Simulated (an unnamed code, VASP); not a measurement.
Two plane-wave programs on SiC

File INCAR:

```
ALGO = Normal ; EDIFF = 1E-6
ENCUT = 600 ; GGA = PE
GGA_COMPAT = F ; ISIF = 2
ISMEAR = 0 ; LASPH = T
LCHARG = F ; LREAL = F
LWAVE = F ; NBANDS = 16
NELM = 120 ; PREC = Accurate
SIGMA = 0.05
```

File KPOINTS:

```
k-points
0
Gamma
  12 12 6
```

POSCAR

```
SiC
1.0
    3.0748420382      0.0053290505      0.0076241540
   -1.5328059260      2.6782084031      0.0024289635
    0.0125119479      0.0118265925      5.0181640867
Si C
2 2
Direct
    0.3167911207      0.6757665329     -0.0095294461
    0.6997979774      0.3370980413      0.5018160707
    0.3328136406      0.6882453134      0.4274895749
    0.6505972613      0.2988901124      0.8502238005
```

Input for the unnamed code:

```yaml
crystal:
  lattice:
    - [3.0748420382, 0.0053290505, 0.007624154]
    - [-1.532805926, 2.6782084031, 0.0024289635]
    - [0.0125119479, 0.0118265925, 5.0181640867]
  atoms:
    - { symbol: Si, position: [0.3167911207, 0.6757665329, -0.0095294461] }
    - { symbol: Si, position: [0.6997979774, 0.3370980413, 0.5018160707] }
    - { symbol: C, position: [0.3328136406, 0.6882453134, 0.4274895749] }
    - { symbol: C, position: [0.6505972613, 0.2988901124, 0.8502238005] }
basis:
  ecutwfc: 420
kpoints:
  mp_grid: { grid: [12, 12, 6] }
hamiltonian:
  xc: pbe
scf:
  occupations: { method: gaussian, width: 0.05 }
output:
  forces: true
  stress: true
  eigenvalues: true
```

Change from the starting cell: all atoms moved at random (sigma 0.15 Å a component), cell strained at random (sigma 0.01).

Alike in both runs: task single point; functional PBE; k mesh 12 × 12 × 6; occupations gaussian, width 0.05 eV; no spin polarisation.

|  | VASP | unnamed code |
| --- | --- | --- |
| version | VASP 6.6.1 | unnamed code |
| potentials or method | VASP PAW PBE potentials, release 64 (Si, C) | scalar-relativistic, plane waves, PAW |
| plane-wave cutoff (eV) | 600 | 420 |
| valence electrons in the cell | 16 | 16 |

|  | VASP | unnamed code | unnamed code less VASP |
| --- | --- | --- | --- |
| gap on the k mesh at the Fermi level (eV) | 1.91 | 1.92 | +0.005 |
| least direct gap on the mesh (eV) | 3.56 | 3.57 | +0.009 |
| pressure (GPa) | 13.1 | 13.4 | +0.22 |
| traceless stress, the component that is largest in VASP (GPa) | 8.14 | 8.16 | +0.020 |
| rms of the force components (eV/Å) | 2.555 | 2.556 | +0.0008 |

Atom by atom the forces differ by 0.005 eV/Å (rms over components).

Cost of the runs:

|  | unnamed code | VASP |
| --- | --- | --- |
| wall time | 4.9 s | not given |
| run on | 2 threads | 1 core |
| processor | Intel Xeon 6975P-C (Granite Rapids) | virtual AMD Turin |
| launch command | `dft run input.yaml --threads 2 --pin off --max-ram 5120MiB --backend cpu --events-out ev --progress --plain --runs-dir out` | `mpirun -np 1 vasp_std > vasp.out` |

Each run was timed once on a host shared with other jobs, which can slow it. A time includes anything else that the run computed. The unnamed code was a development build.
